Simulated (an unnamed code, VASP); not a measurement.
# CdHg3S4: VASP beside the unnamed code

The input INCAR:

```
SYSTEM = CdHg3S4
  PREC = Accurate
  ENCUT = 500
  EDIFF = 1E-7
  ISMEAR = 0
  SIGMA = 0.1
  LREAL = .FALSE.
  LASPH = .TRUE.
  NELM = 120
  ALGO = Normal
  ISIF = 3
  LWAVE = .FALSE.
  LCHARG = .FALSE.
  GGA = PE
  IBRION = 2
  NSW = 100
  EDIFFG = -0.01
  GGA_COMPAT = .FALSE.
  NELMIN = 4
```

Contents of KPOINTS:

```
Automatic mesh
0
G
  6 6 6
  0 0 0
```

File POSCAR:

```
CdHg3S4
1.0
    5.9840562877      0.0000000000      0.0000000000
    0.0000000000      5.9840562877      0.0000000000
    0.0000000000      0.0000000000      5.9840562877
Cd Hg S
1 3 4
Direct
    0.5000000000      0.5000000000      0.5000000000
    0.0000000000      0.0000000000      0.5000000000
    0.0000000000      0.5000000000      0.0000000000
    0.5000000000      0.0000000000      0.0000000000
    0.2519650093      0.2519650093      0.2519650093
    0.2519650093      0.7480349907      0.7480349907
    0.7480349907      0.2519650093      0.7480349907
    0.7480349907      0.7480349907      0.2519650093
```

Input for the unnamed code:

```yaml
crystal:
  lattice:
    - [5.9840562877, 0.0, 0.0]
    - [0.0, 5.9840562877, 0.0]
    - [0.0, 0.0, 5.9840562877]
  atoms:
    - { symbol: Cd, position: [0.5, 0.5, 0.5] }
    - { symbol: Hg, position: [0.0, 0.0, 0.5] }
    - { symbol: Hg, position: [0.0, 0.5, 0.0] }
    - { symbol: Hg, position: [0.5, 0.0, 0.0] }
    - { symbol: S, position: [0.2519650093, 0.2519650093, 0.2519650093] }
    - { symbol: S, position: [0.2519650093, 0.7480349907, 0.7480349907] }
    - { symbol: S, position: [0.7480349907, 0.2519650093, 0.7480349907] }
    - { symbol: S, position: [0.7480349907, 0.7480349907, 0.2519650093] }
basis:
  ecutwfc: 420
kpoints:
  mp_grid: { grid: [6, 6, 6] }
hamiltonian:
  xc: pbe
scf:
  occupations: { method: gaussian, width: 0.1 }
output:
  forces: true
  stress: true
  eigenvalues: true
relax:
  adjacent_minimum: "off"
  f_tol: 0.01
  max_steps: 80
  cell: { stress_tol: 0.05 }
```

Alike in both runs: task relaxation of cell and atoms; functional PBE; k mesh 6 × 6 × 6; occupations gaussian, width 0.1 eV; no spin polarisation.

|  | VASP | unnamed code |
| --- | --- | --- |
| version | VASP 6.6.1 | unnamed code |
| potentials or method | VASP PAW PBE potentials, release 64 (Cd, Hg, S) | scalar-relativistic, plane waves, PAW |
| plane-wave cutoff (eV) | 500 | 420 |
| valence electrons in the cell | 72 | 104 |

```csv
,VASP,unnamed code,unnamed code less VASP
"gap on the k mesh at the Fermi level, each at its own relaxed structure (eV)",none,none,-
relaxed volume (Å³/atom),26.80,26.64,-0.159
relaxed length of the cell vector where the two differ most in proportion (Å),5.985,5.973,-0.0119
```

A gap of «none» marks a metal or a gap that the smearing closes. VASP's potentials hold 72 valence electrons a cell and the unnamed code's 104, so a difference there can come from the potentials and not from the codes.

Neither program's run includes spin-orbit coupling.

Time and hardware:

|  | VASP | unnamed code |
| --- | --- | --- |
| wall time | not given | 149 s |
| run on | 1 core | 1 thread |
| processor | virtual AMD Turin | Intel Xeon at 2.5 GHz (Skylake/Cascade Lake) |
| launch command | `mpirun -np 1 vasp_std > vasp.out` | `dft run input.yaml --threads 1 --pin off --max-ram 2560MiB --backend cpu --events-out ev --progress --plain --runs-dir out` |

Each run was timed once on a host shared with other jobs, which can slow it. The unnamed code's time covers its whole relaxation, of 3 steps. The unnamed code was a development build.
